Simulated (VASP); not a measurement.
# ZrS2 (d.a) in VASP: single point with revPBE+D3(BJ)

Aim: the single point of ZrS2 (d.a) with revPBE+D3(BJ).

Program: VASP 6.6.1. These are calculated values, not measurements. Logs are shortened: lines on timing, memory, paths and dates and some standing lists are left out, and cuts for length are marked.

## (1) The cell of the first run

The cell holds a slab with vacuum, 3 atoms: a = 3.688 Å, b = 3.688 Å, c = 24.260 Å, α = 90.00°, β = 90.00°, γ = 120.00°.

## (2) Single point, revPBE+D3(BJ)

INCAR

```
PREC     = Accurate       # precision mode
ENCUT    = 400            # plane-wave cutoff, eV
EDIFF    = 1E-6           # SCF threshold, eV
ISMEAR   = 0              # smearing method
SIGMA    = 0.04           # smearing width, eV
LREAL    = F              # projectors in reciprocal space
LASPH    = T              # aspherical terms in the spheres
NELM     = 120            # most SCF steps
ALGO     = Normal         # electronic algorithm
ISIF     = 2              # what is computed and relaxed
LWAVE    = F              # write WAVECAR
LCHARG   = F              # write CHGCAR
LDIPOL   = T            
IDIPOL   = 3            
DIPOL    = 0.5 0.5 0.379
GGA      = RE             # functional
IVDW     = 12             # dispersion correction
NBANDS   = 19             # bands
GGA_COMPAT= F            
NELMDL   = -8
```

KPOINTS

```
Automatic mesh
0
Gamma
  12 12 1
```

POSCAR

```
ZrS2
1.0
    3.6877910595      0.0000000000      0.0000000000
   -1.8438955297      3.1937207413      0.0000000000
    0.0000000000      0.0000000000     24.2600000000
S Zr
2 1
Direct
    0.3333333333      0.6666666667      0.3193743760
    0.6666666667      0.3333333333      0.4379594899
    0.0000000000      0.0000000000      0.3787890659
```

Potentials or basis: VASP PAW PBE potentials, release 64 (S, Zr_sv).

The run is started by

```sh
$ cat potpaw_PBE.64/S/POTCAR potpaw_PBE.64/Zr_sv/POTCAR > POTCAR
$ mpirun -np 1 vasp_std > vasp.out
```

OUTCAR:

```text
PREC = Accurate
   ENCUT = 400
   EDIFF = 1E-6
   ISMEAR = 0
   LREAL = F
   LASPH = T
   NELM = 120
   ISIF = 2
   GGA = RE
   IVDW = 12
   NELMDL = -8
 IVDW          = 12

 ion  position               nearest neighbor table
   1  0.333  0.667  0.319-   3 2.57   3 2.57   3 2.57
   2  0.667  0.333  0.438-   3 2.57   3 2.57   3 2.57
   3  0.000  0.000  0.379-   2 2.57   2 2.57   2 2.57   1 2.57   1 2.57   1 2.57

  LATTYP: Found a hexagonal cell.
 ALAT       =     3.6877910595
 C/A-ratio  =     6.5784638036

  Lattice vectors:

 A1 = (   3.6877910595,   0.0000000000,   0.0000000000)
 A2 = (  -1.8438955297,   3.1937207413,   0.0000000000)
 A3 = (   0.0000000000,   0.0000000000,  24.2600000000)

Analysis of symmetry for initial positions (statically):
=====================================================================
 Subroutine PRICEL returns:
 Original cell was already a primitive cell.

 Routine SETGRP: Setting up the symmetry group for a
 hexagonal supercell.

 Subroutine GETGRP returns: Found  6 space group operations
 (whereof  6 operations were pure point group operations)
 out of a pool of 24 trial point group operations.

The static configuration has the point symmetry C_3v.

Analysis of symmetry for dynamics (positions and initial velocities):
=====================================================================
 Subroutine PRICEL returns:
 Original cell was already a primitive cell.

 Routine SETGRP: Setting up the symmetry group for a
 hexagonal supercell.

 Subroutine GETGRP returns: Found  6 space group operations
 (whereof  6 operations were pure point group operations)
 out of a pool of 24 trial point group operations.

The dynamic configuration has the point symmetry C_3v.

 Subroutine INISYM returns: Found  6 space group operations
 (whereof  6 operations are pure point group operations),
 and found     1 'primitive' translations

----------------------------------------------------------------------------------------

                                     Primitive cell

  volume of cell :     285.7288

  direct lattice vectors                    reciprocal lattice vectors
     3.687791059  0.000000000  0.000000000     0.271165037  0.156557207  0.000000000
    -1.843895530  3.193720741  0.000000000     0.000000000  0.313114415  0.000000000
     0.000000000  0.000000000 24.260000000     0.000000000  0.000000000  0.041220115

  length of vectors
     3.687791059  3.687791059 24.260000000     0.313114414  0.313114415  0.041220115

  position of ions in fractional coordinates (direct lattice)
     0.333333333  0.666666667  0.319374376
     0.666666667  0.333333333  0.437959490
     0.000000000  0.000000000  0.378789066

  ion indices of the primitive-cell ions
   primitive index   ion index
                 1           1
                 2           2
                 3           3

----------------------------------------------------------------------------------------

 KPOINTS: Automatic mesh

Automatic generation of k-mesh.
 Grid dimensions read from file:
 generate k-points for:   12   12    1

 Generating k-lattice:

  Cartesian coordinates                     Fractional coordinates (reciprocal lattice)
     0.022597086  0.013046434  0.000000000     0.083333333 -0.000000000  0.000000000
     0.000000000  0.026092868  0.000000000     0.000000000  0.083333333  0.000000000
     0.000000000  0.000000000  0.041220115     0.000000000  0.000000000  1.000000000

  Length of vectors
     0.026092868  0.026092868  0.041220115

  Shift w.r.t. Gamma in fractional coordinates (k-lattice)
     0.000000000  0.000000000  0.000000000

 Subroutine IBZKPT returns following result:
 ===========================================

 Found     19 irreducible k-points:

 Following reciprocal coordinates:
            Coordinates               Weight
  0.000000  0.000000  0.000000      1.000000
  0.083333  0.000000  0.000000      6.000000
  0.166667  0.000000  0.000000      6.000000
  0.250000  0.000000  0.000000      6.000000
  0.333333  0.000000  0.000000      6.000000
  0.416667  0.000000  0.000000      6.000000
[... 11 lines left out ...]
  0.333333  0.250000  0.000000     12.000000
  0.333333  0.333333  0.000000      2.000000
   k-points           NKPTS =     19   k-points in BZ     NKDIM =     19   number of bands    NBANDS=     19
   number of dos      NEDOS =    301   number of ions     NIONS =      3
   total plane-waves  NPLWV =  92160
   dimension x,y,z NGX =    24 NGY =   24 NGZ =  160
   dimension x,y,z NGXF=    48 NGYF=   48 NGZF=  320
   ions per type =               2   1
   NGX,Y,Z   is equivalent  to a cutoff of  10.82, 10.82, 10.96 a.u.
   NGXF,Y,Z  is equivalent  to a cutoff of  21.64, 21.64, 21.93 a.u.
 SYSTEM =  unknown system
   PREC   = accura    normal or accurate (medium, high low for compatibility)
   ISTART =      0    job   : 0-new  1-cont  2-samecut
   ICHARG =      2    charge: 1-file 2-atom 10-const
   ISPIN  =      1    spin polarized calculation?
   LNONCOLLINEAR =      F non collinear calculations
   LSORBIT =      F    spin-orbit coupling
   LASPH  =      T    aspherical Exc in radial PAW
   ENCUT  =  400.0 eV  29.40 Ry    5.42 a.u.   6.01  6.01 39.56*2*pi/ulx,y,z
   NELM   =    120;   NELMIN=  2; NELMDL= -8     # of ELM steps
   EDIFF  = 0.1E-05   stopping-criterion for ELM
   LREAL  =      F    real-space projection
   EDIFFG = 0.1E-04   stopping-criterion for IOM
   NSW    =      0    number of steps for IOM
   IBRION =     -1    ionic relax: 0-MD 1-quasi-New 2-CG
   NFREE  =      0    steps in history (QN), initial steepest desc. (CG)
   ISIF   =      2    stress and relaxation
   ISYM   =      2    0-nonsym 1-usesym 2-fastsym
   POTIM  = 0.5000    time-step for ionic-motion
   TEBEG  =    0.0;   TEEND  =   0.0 temperature during run
   PSTRESS=    0.0 pullay stress
   NELECT =      24.0000    total number of electrons
   NUPDOWN=      -1.0000    fix difference up-down
   EMIN   =  10.00;   EMAX   =-10.00  energy-range for DOS
   EFERMI =   0.00;   METHOD = LEGACY
   ISMEAR =     0;   SIGMA  =   0.04  broadening in eV -4-tet -1-fermi 0-gaus
   EFERMI_NEDOS =   21; number of points for ismear=-14 and -15
   IALGO  =     38    algorithm
   IMIX   =      4    mixing-type and parameters
     AMIX     =   0.40;   BMIX     =  1.00
     AMIX_MAG =   1.60;   BMIX_MAG =  1.00
  volume/ion in A,a.u.               =      95.24       642.73
  Fermi-wavevector in a.u.,A,eV,Ry     =   0.716958  1.354855  6.993792  0.514029
  Thomas-Fermi vector in A             =   1.805514
   LORBIT       =      0    0 simple, 1 ext, 2 COOP (PROOUT), +10 PAW based schemes
   GGA     = RE    functional components
   LHFCALC =     F    Hartree Fock is set to
   AEXX    =    0.0000 exact exchange contribution
   IVDW    =    12    specifies the selected vdW correction
   LEPSILON=     F    determine dielectric tensor
   LRPA    =     F    only Hartree local field effects (RPA)
 non-spin polarized calculation
 Gauss-broadening in eV      SIGMA  =   0.04
  energy-cutoff  :      400.00
  volume of cell :      285.73
 maximum number of plane-waves:      5250
   NGX = 13   NGY = 13   NGZ = 79

 number of electron      24.0000003 magnetization

 dipolmoment           0.000000      0.000000     -0.001233 electrons x Angstroem

 Free energy of the ion-electron system (eV)
  ---------------------------------------------------
  ext. energy  EPLUGINS =         0.00000000
  ---------------------------------------------------
  free energy    TOTEN  =       -20.61148380 eV

  energy without entropy =      -20.61148380  energy(sigma->0) =      -20.61148380

 E-fermi :  -3.6037     XC(G=0):  -2.6912

 val. band max:       -3.7888521132   @ k =   0.0000   0.0000   0.0000
 cond. band min:      -2.5201236487   @ k =   0.5000   0.0000   0.0000
 fundamental gap:      1.2687284645
 Fermi energy:        -3.6037109075

 k-point     1 :       0.0000    0.0000    0.0000
  band No.  band energies     occupation
      1     -52.6790      2.00000
      2     -30.7348      2.00000
      3     -30.5820      2.00000
      4     -30.5820      2.00000
      5     -16.1178      2.00000
      6     -14.9638      2.00000
[... 11 lines left out ...]
     18       1.7847      0.00000
     19       2.1991      0.00000

 k-point     2 :       0.0833    0.0000    0.0000
  band No.  band energies     occupation
      1     -52.6778      2.00000
      2     -30.7312      2.00000
      3     -30.5989      2.00000
      4     -30.5856      2.00000
      5     -16.0487      2.00000
      6     -14.9759      2.00000
[... 11 lines left out ...]
     18       1.9696      0.00000
     19       2.3321      0.00000

 k-point     3 :       0.1667    0.0000    0.0000
  band No.  band energies     occupation
      1     -52.6747      2.00000
      2     -30.7215      2.00000
      3     -30.6446      2.00000
      4     -30.5955      2.00000
      5     -15.8567      2.00000
      6     -15.0071      2.00000
[... 11 lines left out ...]
     18       2.4126      0.00000
     19       2.6865      0.00000

 k-point     4 :       0.2500    0.0000    0.0000
  band No.  band energies     occupation
      1     -52.6703      2.00000
      2     -30.7125      2.00000
      3     -30.7018      2.00000
      4     -30.6089      2.00000
      5     -15.5920      2.00000
      6     -15.0381      2.00000
[... 297 lines left out ...]
     18       4.2870      0.00000
     19       4.4072      0.00000

 k-point    18 :       0.3333    0.2500    0.0000
  band No.  band energies     occupation
      1     -52.6599      2.00000
      2     -30.7819      2.00000
      3     -30.7100      2.00000
      4     -30.6757      2.00000
      5     -15.0726      2.00000
      6     -14.9290      2.00000
[... 11 lines left out ...]
     18       4.4803      0.00000
     19       4.7991      0.00000

 k-point    19 :       0.3333    0.3333    0.0000
  band No.  band energies     occupation
      1     -52.6594      2.00000
      2     -30.7512      2.00000
      3     -30.7507      2.00000
      4     -30.6741      2.00000
      5     -14.9926      2.00000
      6     -14.9722      2.00000
[... 11 lines left out ...]
     18       4.9590      0.00000
     19       5.3582      0.00000

------------------------ aborting loop because EDIFF is reached ----------------------------------------

 vacuum level on the upper side and lower side of the slab       (xc-potential included)        -0.028        -0.009

 Edisp (eV)   -1.42513

 E8    (eV) :    -1.0158

  FORCE on cell =-STRESS in cart. coord.  units (eV):
  Direction    XX          YY          ZZ          XY          YZ          ZX
  --------------------------------------------------------------------------------------
  -------------------------------------------------------------------------------------
  Total      -0.89223    -0.89223     0.14123    -0.00000     0.00000    -0.00000
  in kB      -5.00303    -5.00303     0.79195    -0.00000     0.00000    -0.00000
  external pressure =       -3.07 kB  Pullay stress =        0.00 kB

 VOLUME and BASIS-vectors are now :
 -----------------------------------------------------------------------------
  energy-cutoff  :      400.00
  volume of cell :      285.73
      direct lattice vectors                 reciprocal lattice vectors
     3.687791059  0.000000000  0.000000000     0.271165037  0.156557207  0.000000000
    -1.843895530  3.193720741  0.000000000     0.000000000  0.313114415  0.000000000
     0.000000000  0.000000000 24.260000000     0.000000000  0.000000000  0.041220115

 POSITION                                       TOTAL-FORCE (eV/Angst)
 -----------------------------------------------------------------------------------
     -0.00000      2.12915      7.74802         0.000000      0.000000     -0.041547
      1.84390      1.06457     10.62490         0.000000      0.000000      0.087890
      0.00000      0.00000      9.18942        -0.000000     -0.000000     -0.046343
 -----------------------------------------------------------------------------------
    total drift:                                0.000000     -0.000000     -0.000375

  FREE ENERGIE OF THE ION-ELECTRON SYSTEM (eV)
  ---------------------------------------------------
  free  energy   TOTEN  =       -22.0366184723 eV

  energy  without entropy=      -22.0366184723  energy(sigma->0) =      -22.03661847

 vacuum level on the upper side and lower side of the slab         2.509         2.529
```

It took 3.9 min on 1 thread of Intel Xeon 8259CL, shared host; peak memory 0.32 GiB.

What came out:

- Free energy: -22.0366 eV
- Largest force: 0.088 eV/Å
- Band gap on the k mesh: 1.27 eV, indirect (least direct gap 1.73 eV)
- Dispersion energy per atom: -0.475 eV

Forces in eV/Å, atoms in the order of the input:
```
S    0.000  0.000 -0.042
S    0.000  0.000  0.088
Zr   0.000  0.000 -0.046
```

Caveat: the PAW data sets were made with another functional, which shifts forces and pressure a little.
